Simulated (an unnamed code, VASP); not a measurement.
# Two plane-wave programs on AlRu

POSCAR

```
AlRu
1.0
    2.8482831452      0.0000000000      0.0000000000
    0.0000000000      2.8482831452      0.0000000000
    0.0000000000      0.0000000000      2.8482831452
Al Ru
1 1
Direct
    0.0000000000      0.0000000000      0.0000000000
    0.5000000000      0.5000000000      0.5000000000
```

File INCAR.step1:

```
PREC = Accurate
ENCUT = 520
ISMEAR = 0
SIGMA = 0.1
LREAL = False
LASPH = True
NELM = 80
NBANDS = 16
GGA = PE
ALGO = Normal
EDIFF = 1E-4
LWAVE = True
LCHARG = False
```

The input INCAR.step2:

```
PREC = Accurate
ENCUT = 520
EDIFF = 1E-6
ISMEAR = 0
SIGMA = 0.1
LREAL = False
LASPH = True
NELM = 80
ALGO = Normal
ISIF = 2
LWAVE = False
LCHARG = True
METAGGA = R2SCAN
LMIXTAU = True
LELF = True
LVHAR = True
NBANDS = 16
ISTART = 1
```

KPOINTS

```
Automatic mesh
0
Gamma
  18 18 18
```

Input for the unnamed code:

```yaml
crystal:
  lattice:
    - [2.8482831452, 0.0, 0.0]
    - [0.0, 2.8482831452, 0.0]
    - [0.0, 0.0, 2.8482831452]
  atoms:
    - { symbol: Al, position: [0.0, 0.0, 0.0] }
    - { symbol: Ru, position: [0.5, 0.5, 0.5] }
basis:
  ecutwfc: 500
kpoints:
  mp_grid: { grid: [18, 18, 18] }
hamiltonian:
  xc: r2scan
scf:
  occupations: { method: gaussian, width: 0.1 }
output:
  forces: true
  stress: true
  eigenvalues: true
```

Change from the starting cell: equal strain along all axes, cell held, atoms relaxed: -4.5 %.

Alike in both runs: task single point; functional r2SCAN; k mesh 18 × 18 × 18; occupations gaussian, width 0.1 eV; no spin polarisation.

```csv
,VASP,unnamed code
version,VASP 6.6.1,unnamed code
potentials or method,"VASP PAW PBE potentials, release 64 (Al, Ru_pv)","scalar-relativistic, plane waves, PAW"
plane-wave cutoff (eV),520,500
valence electrons in the cell,17,19
```

|  | VASP | unnamed code | unnamed code less VASP |
| --- | --- | --- | --- |
| gap on the k mesh at the Fermi level (eV) | none | none | - |
| pressure (GPa) | 41.6 | 41.0 | -0.54 |

VASP's potentials were made for PBE, not for r2SCAN. A gap of «none» marks a metal or a gap that the smearing closes. Both programs put the cell under a high pressure, so it lies far from rest at this level. VASP's potentials hold 17 valence electrons a cell and the unnamed code's 19, so a difference there can come from the potentials and not from the codes.

Time and hardware:

- unnamed code: 11 s of wall time on 1 thread of an Arm Neoverse V2, started by `dft run input.yaml --threads 1 --pin off --max-ram 2560MiB --backend cpu --events-out ev --progress --plain --runs-dir out`.

Each run was timed once on a host shared with other jobs, which can slow it. A run may also have computed things that aren't shown. The unnamed code was a development build.
